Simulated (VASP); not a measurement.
# TiSe (Pm-3m) in VASP: notebook

The runs below take TiSe through single point, with PBE+U.

All numbers are computed with VASP 6.6.1; they aren't measurements. Logs are shortened: lines on timing, memory, paths and dates and some standing lists are left out, and cuts for length are marked.

## (1) The cell of the first run

It takes space group Pm-3m (No. 221, cubic). Conventional cell: a = 3.403 Å, b = 3.403 Å, c = 3.403 Å, α = 90.00°, β = 90.00°, γ = 90.00°. Ti (site symmetry m-3m) has 8 Se at 2.95 Å and 6 Ti at 3.40 Å within 3.9 Å. Se (site symmetry m-3m) has 8 Ti at 2.95 Å and 6 Se at 3.40 Å within 3.9 Å.

## (2) Single point, PBE+U, collinear spin, ferrimagnetic start

The input, INCAR:

```
  ALGO = Normal
  EDIFF = 1E-6
  ENCUT = 500
  GGA = PE
  GGA_COMPAT = F
  ISIF = 2
  ISMEAR = 0
  ISPIN = 2
  LASPH = T
  LCHARG = F
  LDAU = T
  LDAUJ = 0 0
  LDAUL = 2 -1
  LDAUPRINT = 1
  LDAUTYPE = 2
  LDAUU = 7 0
  LMAXMIX = 4
  LORBIT = 11
  LREAL = F
  LWAVE = F
  MAGMOM = 1.94 -0.04
  NBANDS = 20
  NELM = 200
  PREC = Accurate
  SIGMA = 0.05
```

The input, KPOINTS:

```
k-points
0
Gamma
  6 6 6
```

The input, POSCAR:

```
TiSe
1.0
    3.4034008100      0.0000000000      0.0000000000
    0.0000000000      3.4034008100      0.0000000000
    0.0000000000      0.0000000000      3.4034008100
Ti Se
1 1
Direct
    0.0000000000      0.0000000000      0.0000000000
    0.5000000000      0.5000000000      0.5000000000
```

Potentials or basis: VASP PAW PBE potentials, release 64 (Ti_sv, Se).

Launch:

```console
> cat potpaw_PBE.64/Ti_sv/POTCAR potpaw_PBE.64/Se/POTCAR > POTCAR
> mpirun -np 1 vasp_std > vasp.out
```

OUTCAR:

```text
EDIFF = 1E-6
   ENCUT = 500
   GGA = PE
   ISIF = 2
   ISMEAR = 0
   ISPIN = 2
   LASPH = T
   LORBIT = 11
   LREAL = F
   NELM = 200
   PREC = Accurate

 ion  position               nearest neighbor table
   1  0.000  0.000  0.000-
   2  0.500  0.500  0.500-

  LATTYP: Found a simple cubic cell.
 ALAT       =     3.4034008100

  Lattice vectors:

 A1 = (   3.4034008100,   0.0000000000,   0.0000000000)
 A2 = (   0.0000000000,   3.4034008100,   0.0000000000)
 A3 = (   0.0000000000,   0.0000000000,   3.4034008100)

Analysis of symmetry for initial positions (statically):
=====================================================================
 Subroutine PRICEL returns:
 Original cell was already a primitive cell.

 Routine SETGRP: Setting up the symmetry group for a
 simple cubic supercell.

 Subroutine GETGRP returns: Found 48 space group operations
 (whereof 48 operations were pure point group operations)
 out of a pool of 48 trial point group operations.

The static configuration has the point symmetry O_h .

Analysis of symmetry for dynamics (positions and initial velocities):
=====================================================================
 Subroutine PRICEL returns:
 Original cell was already a primitive cell.

 Routine SETGRP: Setting up the symmetry group for a
 simple cubic supercell.

 Subroutine GETGRP returns: Found 48 space group operations
 (whereof 48 operations were pure point group operations)
 out of a pool of 48 trial point group operations.

The dynamic configuration has the point symmetry O_h .

Analysis of structural, dynamic, and magnetic symmetry:
=====================================================================
 Subroutine PRICEL returns:
 Original cell was already a primitive cell.

 Routine SETGRP: Setting up the symmetry group for a
 simple cubic supercell.

 Subroutine GETGRP returns: Found 48 space group operations
 (whereof 48 operations were pure point group operations)
 out of a pool of 48 trial point group operations.

The overall configuration has the point symmetry O_h .

 Subroutine INISYM returns: Found 48 space group operations
 (whereof 48 operations are pure point group operations),
 and found     1 'primitive' translations

----------------------------------------------------------------------------------------

                                     Primitive cell

  volume of cell :      39.4221

  direct lattice vectors                    reciprocal lattice vectors
     3.403400810  0.000000000  0.000000000     0.293823753  0.000000000  0.000000000
     0.000000000  3.403400810  0.000000000     0.000000000  0.293823753  0.000000000
     0.000000000  0.000000000  3.403400810     0.000000000  0.000000000  0.293823753

  length of vectors
     3.403400810  3.403400810  3.403400810     0.293823753  0.293823753  0.293823753

  position of ions in fractional coordinates (direct lattice)
     0.000000000  0.000000000  0.000000000
     0.500000000  0.500000000  0.500000000

  ion indices of the primitive-cell ions
   primitive index   ion index
                 1           1
                 2           2

----------------------------------------------------------------------------------------

 KPOINTS: k-points

Automatic generation of k-mesh.
 Grid dimensions read from file:
 generate k-points for:    6    6    6

[... 63 lines left out ...]
   NFREE  =      0    steps in history (QN), initial steepest desc. (CG)
   ISIF   =      2    stress and relaxation
   ISYM   =      2    0-nonsym 1-usesym 2-fastsym
   POTIM  = 0.5000    time-step for ionic-motion
   TEBEG  =    0.0;   TEEND  =   0.0 temperature during run
   PSTRESS=    0.0 pullay stress
   NELECT =      18.0000    total number of electrons
   NUPDOWN=      -1.0000    fix difference up-down
   EMIN   =  10.00;   EMAX   =-10.00  energy-range for DOS
   EFERMI =   0.00;   METHOD = LEGACY
   ISMEAR =     0;   SIGMA  =   0.05  broadening in eV -4-tet -1-fermi 0-gaus
   EFERMI_NEDOS =   21; number of points for ismear=-14 and -15
   IALGO  =     38    algorithm
   IMIX   =      4    mixing-type and parameters
     AMIX     =   0.40;   BMIX     =  1.00
     AMIX_MAG =   1.60;   BMIX_MAG =  1.00
  volume/ion in A,a.u.               =      19.71       133.02
  Fermi-wavevector in a.u.,A,eV,Ry     =   1.260625  2.382236 21.622042  1.589175
  Thomas-Fermi vector in A             =   2.394125
   LORBIT       =     11    0 simple, 1 ext, 2 COOP (PROOUT), +10 PAW based schemes
 LDA+U is selected, type is set to LDAUTYPE =  2
   angular momentum for each species LDAUL =     2   -1
   U (eV)           for each species LDAUU =   7.0  0.0
   J (eV)           for each species LDAUJ =   0.0  0.0
   GGA     = PE    functional components
   LHFCALC =     F    Hartree Fock is set to
   AEXX    =    0.0000 exact exchange contribution
   IVDW    =     0    specifies the selected vdW correction
   LEPSILON=     F    determine dielectric tensor
   LRPA    =     F    only Hartree local field effects (RPA)
 spin polarized calculation
 Gauss-broadening in eV      SIGMA  =   0.05
  energy-cutoff  :      500.00
  volume of cell :       39.42
 maximum number of plane-waves:      1024
 NGX is ok and might be reduce to    28
   NGX = 13   NGY = 13   NGZ = 13

atom =   1  type =  1  l = 2

 onsite density matrix

spin component  1

  0.0479 -0.0000 -0.0000 -0.0000  0.0000
 -0.0000  0.0479 -0.0000  0.0000  0.0000
 -0.0000 -0.0000  0.8406  0.0000  0.0000
 -0.0000  0.0000  0.0000  0.0479 -0.0000
  0.0000  0.0000  0.0000 -0.0000  0.8406

spin component  2

  0.0364 -0.0000 -0.0000 -0.0000 -0.0000
 -0.0000  0.0364 -0.0000  0.0000 -0.0000
 -0.0000 -0.0000  0.0064 -0.0000  0.0000
 -0.0000  0.0000 -0.0000  0.0364 -0.0000
 -0.0000 -0.0000  0.0000 -0.0000  0.0064

 occupancies and eigenvectors

  o =  0.0064  v =  0.0000  0.0000  0.0000  0.0000  0.0000  0.0000  0.0000 -0.0214  0.0000  0.9998      0.0000  0.0000  0.0000  0.0000  0.0000  0.0000  0.0000  0.0000  0.0000  0.0000
  o =  0.0064  v =  0.0000  0.0000  0.0000  0.0000  0.0000  0.0000 -0.0000 -0.9998 -0.0000 -0.0214      0.0000  0.0000  0.0000  0.0000  0.0000  0.0000  0.0000  0.0000  0.0000  0.0000
  o =  0.0364  v =  0.0000  0.0000  0.0000  0.0000  0.0000  1.0000  0.0000  0.0000  0.0000  0.0000      0.0000  0.0000  0.0000  0.0000  0.0000  0.0000  0.0000  0.0000  0.0000  0.0000
  o =  0.0364  v =  0.0000  0.0000  0.0000  0.0000  0.0000  0.0000 -0.9999  0.0000 -0.0162  0.0000      0.0000  0.0000  0.0000  0.0000  0.0000  0.0000  0.0000  0.0000  0.0000  0.0000
  o =  0.0364  v =  0.0000  0.0000  0.0000  0.0000  0.0000  0.0000  0.0162  0.0000 -0.9999 -0.0000      0.0000  0.0000  0.0000  0.0000  0.0000  0.0000  0.0000  0.0000  0.0000  0.0000
  o =  0.0479  v =  1.0000  0.0000  0.0000  0.0000  0.0000  0.0000  0.0000  0.0000  0.0000  0.0000      0.0000  0.0000  0.0000  0.0000  0.0000  0.0000  0.0000  0.0000  0.0000  0.0000
  o =  0.0479  v =  0.0000 -0.9941 -0.0000 -0.1087 -0.0000  0.0000  0.0000  0.0000  0.0000  0.0000      0.0000  0.0000  0.0000  0.0000  0.0000  0.0000  0.0000  0.0000  0.0000  0.0000
  o =  0.0479  v =  0.0000 -0.1087 -0.0000  0.9941 -0.0000  0.0000  0.0000  0.0000  0.0000  0.0000      0.0000  0.0000  0.0000  0.0000  0.0000  0.0000  0.0000  0.0000  0.0000  0.0000
  o =  0.8406  v =  0.0000 -0.0000  0.9925 -0.0000 -0.1225  0.0000  0.0000  0.0000  0.0000  0.0000      0.0000  0.0000  0.0000  0.0000  0.0000  0.0000  0.0000  0.0000  0.0000  0.0000
  o =  0.8406  v =  0.0000 -0.0000  0.1225 -0.0000  0.9925  0.0000  0.0000  0.0000  0.0000  0.0000      0.0000  0.0000  0.0000  0.0000  0.0000  0.0000  0.0000  0.0000  0.0000  0.0000

 number of electron      18.0000011 magnetization       1.9994066

 Free energy of the ion-electron system (eV)
  ---------------------------------------------------
  ext. energy  EPLUGINS =         0.00000000
  ---------------------------------------------------
  free energy    TOTEN  =        -9.61812939 eV

  energy without entropy =       -9.61807654  energy(sigma->0) =       -9.61810297

 E-fermi :   7.3359     XC(G=0): -10.5853

 val. band max:        7.2649535312   @ k =   0.5000   0.5000   0.0000
 cond. band min:       7.4067777606   @ k =   0.5000   0.5000   0.0000
 fundamental gap:      0.1418242294
 Fermi energy:         7.3359423410

 spin component 1

 k-point     1 :       0.0000    0.0000    0.0000
  band No.  band energies     occupation
      1     -50.7788      1.00000
      2     -27.0419      1.00000
      3     -27.0418      1.00000
      4     -27.0417      1.00000
      5      -7.2136      1.00000
      6       3.3960      1.00000
[... 436 lines left out ...]
      6       2.5502      1.00000
[... 12 lines left out ...]
     19      26.1739      0.00000
     20      26.1739      0.00000
 Fermi energy:         7.3359423410

 spin component 2

 k-point     1 :       0.0000    0.0000    0.0000
  band No.  band energies     occupation
      1     -49.1605      1.00000
      2     -25.4281      1.00000
      3     -25.4281      1.00000
      4     -25.4280      1.00000
      5      -7.1659      1.00000
      6       5.8716      1.00000
[... 449 lines left out ...]
     19      26.3138      0.00000
     20      26.3138      0.00000

------------------------ aborting loop because EDIFF is reached ----------------------------------------

  FORCE on cell =-STRESS in cart. coord.  units (eV):
  Direction    XX          YY          ZZ          XY          YZ          ZX
  --------------------------------------------------------------------------------------
  -------------------------------------------------------------------------------------
  Total        1.5889303      1.5889303      1.5889303     -0.0000000     -0.0000000      0.0000000
  in kB       64.5767426     64.5767426     64.5767426     -0.0000000     -0.0000000      0.0000000
  external PRESSURE =      64.5767426 kB  Pullay stress =       0.0000000 kB

 VOLUME and BASIS-vectors are now :
 -----------------------------------------------------------------------------
  energy-cutoff  :      500.00
  volume of cell :       39.42
      direct lattice vectors                 reciprocal lattice vectors
     3.403400810  0.000000000  0.000000000     0.293823753  0.000000000  0.000000000
     0.000000000  3.403400810  0.000000000     0.000000000  0.293823753  0.000000000
     0.000000000  0.000000000  3.403400810     0.000000000  0.000000000  0.293823753

 POSITION                                       TOTAL-FORCE (eV/Angst)
 -----------------------------------------------------------------------------------
      0.00000      0.00000      0.00000         0.000000      0.000000      0.000000
      1.70170      1.70170      1.70170         0.000000      0.000000      0.000000
 -----------------------------------------------------------------------------------
    total drift:                               -0.000000      0.000000     -0.000000

  FREE ENERGIE OF THE ION-ELECTRON SYSTEM (eV)
  ---------------------------------------------------
  free  energy   TOTEN  =        -9.6181293912 eV

  energy  without entropy=       -9.6180765416  energy(sigma->0) =       -9.61810297

 total charge

# of ion       s       p       d       tot
------------------------------------------
    1        2.107   6.035   1.932  10.074
    2        1.447   2.482   0.022   3.951
--------------------------------------------------
tot          3.554   8.517   1.954  14.026

 magnetization (x)

# of ion       s       p       d       tot
------------------------------------------
    1        0.016   0.014   1.693   1.723
    2        0.000  -0.033   0.005  -0.028
--------------------------------------------------
tot          0.016  -0.019   1.698   1.694
```

Wall time 33 s (1 thread of Intel Xeon Platinum 8488C (Sapphire Rapids), shared host); peak memory 0.18 GiB.

What came out:

```
Free energy                                           : -9.6181 eV
Pressure                                              : 6.5 GPa
Net moment                                            : 2.00 μB per cell
Site moments                                          : Ti +1.72; Se -0.03 μB
Valence electrons inside the program's atomic spheres : Ti 10.07; Se 3.95
```

Levels at points of the mesh, in eV from the Fermi level:
Spin up:
| k point | band 6 | band 7 | band 8 | band 9 | band 10 | band 11 | band 12 | band 13 | band 14 | band 15 |
| --- | --- | --- | --- | --- | --- | --- | --- | --- | --- | --- |
| (0.00, 0.00, 0.00) | -3.94 | -3.94 | -1.48 | -1.48 | -1.48 | 1.03 | 3.51 | 3.51 | 3.51 | 6.58 |
| (0.50, 0.00, 0.00) | -7.12 | -3.61 | -1.58 | -1.50 | -1.50 | 3.72 | 3.72 | 4.74 | 4.74 | 6.10 |
| (0.50, 0.50, 0.00) | -5.16 | -5.16 | -3.67 | -1.70 | -0.07 | 1.67 | 2.38 | 2.38 | 2.53 | 8.34 |
| (0.50, 0.50, 0.50) | -4.79 | -4.79 | -4.79 | -1.67 | -1.67 | 1.84 | 1.84 | 1.84 | 5.14 | 5.14 |
Spin down:
```
           k point  band 4  band 5  band 6  band 7  band 8  band 9  band 10  band 11  band 12  band 13
(0.00, 0.00, 0.00)  -32.76  -14.50   -1.46   -1.46   -1.46    1.44     1.44     1.98     4.39     4.39
(0.50, 0.00, 0.00)  -32.76  -13.46   -6.56   -1.39   -1.39    2.87     4.49     4.65     5.52     5.52
(0.50, 0.50, 0.00)  -32.75  -12.80   -5.03   -5.03   -0.12    0.07     3.15     3.15     3.24     6.41
(0.50, 0.50, 0.50)  -32.82  -11.94   -4.70   -4.70   -4.70    2.63     2.63     2.63     5.97     5.97
```

Eigenvalues of the final occupation matrices:
```tsv
site	spin	trace	eigenvalues
site 1 d	1	1.82	0.05 0.05 0.05 0.84 0.84
site 1 d	2	0.12	0.01 0.01 0.04 0.04 0.04
```

The state reached can hang on the start; a lower one may exist.

## (3) Single point, PBE+U, collinear spin, ferrimagnetic start

The input, INCAR:

```
SYSTEM = TiSe
ALGO = Normal
EDIFF = 1E-6
ENCUT = 500
GGA = PE
GGA_COMPAT = .FALSE.
ISIF = 2
ISMEAR = 0
ISPIN = 2
LASPH = .TRUE.
LCHARG = .TRUE.
LDAU = .TRUE.
LDAUJ = 0 0
LDAUL = 2 -1
LDAUPRINT = 1
LDAUTYPE = 2
LDAUU = 7 0
LELF = .TRUE.
LMAXMIX = 4
LORBIT = 11
LREAL = .FALSE.
LVHAR = .TRUE.
LWAVE = .FALSE.
MAGMOM = 1.94 -0.04
NBANDS = 20
NELM = 200
PREC = Accurate
SIGMA = 0.05
```

The input, KPOINTS:

```
k-points
0
G
  6 6 6
  0 0 0
```

POSCAR is that of step 2.

Potentials or basis: VASP PAW PBE potentials, release 64 (Ti_sv, Se).

Launch:

```console
> cat potpaw_PBE.64/Ti_sv/POTCAR potpaw_PBE.64/Se/POTCAR > POTCAR
> mpirun -np 1 vasp_std > vasp.out
```

Run time: 37 s. Hardware: 1 thread of Intel Xeon Platinum 8488C (Sapphire Rapids), shared host; peak memory 0.18 GiB.

The run converged. Its results:

* Free energy: -9.6181 eV
* Pressure: 6.5 GPa
* Net moment: 2.00 μB per cell
* Site moments: Ti +1.72; Se -0.03 μB
* Valence electrons inside the program's atomic spheres: Ti 10.07; Se 3.95

Levels at points of the mesh, in eV from the Fermi level:
Spin up:
| k point | band 8 | band 9 | band 10 | band 11 | band 12 | band 13 |
| --- | --- | --- | --- | --- | --- | --- |
| (0.00, 0.00, 0.00) | -1.48 | -1.48 | -1.48 | 1.03 | 3.51 | 3.51 |
| (0.50, 0.00, 0.00) | -1.58 | -1.50 | -1.50 | 3.72 | 3.72 | 4.74 |
| (0.50, 0.50, 0.00) | -3.67 | -1.70 | -0.07 | 1.67 | 2.38 | 2.38 |
| (0.50, 0.50, 0.50) | -4.79 | -1.67 | -1.67 | 1.84 | 1.84 | 1.84 |
Spin down:
| k point | band 5 | band 6 | band 7 | band 8 | band 9 | band 10 | band 11 | band 12 |
| --- | --- | --- | --- | --- | --- | --- | --- | --- |
| (0.00, 0.00, 0.00) | -14.50 | -1.46 | -1.46 | -1.46 | 1.44 | 1.44 | 1.98 | 4.39 |
| (0.50, 0.00, 0.00) | -13.46 | -6.56 | -1.39 | -1.39 | 2.87 | 4.49 | 4.65 | 5.52 |
| (0.50, 0.50, 0.00) | -12.80 | -5.03 | -5.03 | -0.12 | 0.07 | 3.15 | 3.15 | 3.24 |
| (0.50, 0.50, 0.50) | -11.94 | -4.70 | -4.70 | -4.70 | 2.63 | 2.63 | 2.63 | 5.97 |

Eigenvalues of the final occupation matrices:
```
    site  spin  trace               eigenvalues
site 1 d     1   1.82  0.05 0.05 0.05 0.84 0.84
site 1 d     2   0.12  0.01 0.01 0.04 0.04 0.04
```

The state reached can hang on the start; a lower one may exist.

## (4) Single point, PBE+U, collinear spin, zero start

The input, INCAR:

```
SYSTEM = TiSe
ALGO = Normal
EDIFF = 1E-6
ENCUT = 500
GGA = PE
GGA_COMPAT = .False.
ISIF = 2
ISMEAR = 0
ISPIN = 2
LASPH = .True.
LCHARG = .True.
LDAU = .True.
LDAUJ = 0 0
LDAUL = 2 -1
LDAUPRINT = 1
LDAUTYPE = 2
LDAUU = 7 0
LELF = .True.
LMAXMIX = 4
LORBIT = 11
LREAL = .False.
LVHAR = .True.
LWAVE = .False.
MAGMOM = 0 0
NBANDS = 20
NELM = 200
PREC = Accurate
SIGMA = 0.05
```

The input, KPOINTS:

```
k-points
0
Gamma
  6 6 6
  0 0 0
```

POSCAR is that of step 3.

Launch:

```console
> cat potpaw_PBE.64/Ti_sv/POTCAR potpaw_PBE.64/Se/POTCAR > POTCAR
> mpirun -np 1 vasp_std > vasp.out
```

Run time: 39 s. Hardware: 1 thread of Intel Xeon Platinum 8488C (Sapphire Rapids), shared host; peak memory 0.18 GiB.

Results (log left out):

```
Free energy                                           : -8.0720 eV
Pressure                                              : -7.8 GPa
Band gap on the k mesh                                : zero (filled and empty bands overlap)
Net moment                                            : 0.00 μB per cell
Valence electrons inside the program's atomic spheres : Ti 9.86; Se 3.87
```

Levels at points of the mesh, in eV from the Fermi level:
Spin up:
```
           k point  band 6  band 7  band 8  band 9  band 10  band 11  band 12  band 13
(0.00, 0.00, 0.00)   -1.69   -1.69   -1.69   -1.59    -1.59     0.98     2.41     2.41
(0.50, 0.00, 0.00)   -7.04   -1.83   -1.83   -1.02     1.19     2.58     3.68     3.72
(0.50, 0.50, 0.00)   -5.32   -5.32   -1.85   -0.30     1.31     1.48     1.48     1.68
(0.50, 0.50, 0.50)   -5.01   -5.01   -5.01    1.35     1.35     1.82     1.82     1.82
```
Spin down:
```csv
k point,band 7,band 8,band 9,band 10,band 11,band 12
"(0.00, 0.00, 0.00)",-1.69,-1.69,-1.59,-1.59,0.98,2.41
"(0.50, 0.00, 0.00)",-1.83,-1.83,-1.02,1.19,2.58,3.68
"(0.50, 0.50, 0.00)",-5.32,-1.85,-0.30,1.31,1.48,1.48
"(0.50, 0.50, 0.50)",-5.01,-5.01,1.35,1.35,1.82,1.82
```

Eigenvalues of the final occupation matrices:
| site | spin | trace | eigenvalues |
| --- | --- | --- | --- |
| site 1 d | 1 | 0.84 | 0.06 0.06 0.06 0.33 0.33 |
| site 1 d | 2 | 0.84 | 0.06 0.06 0.06 0.33 0.33 |
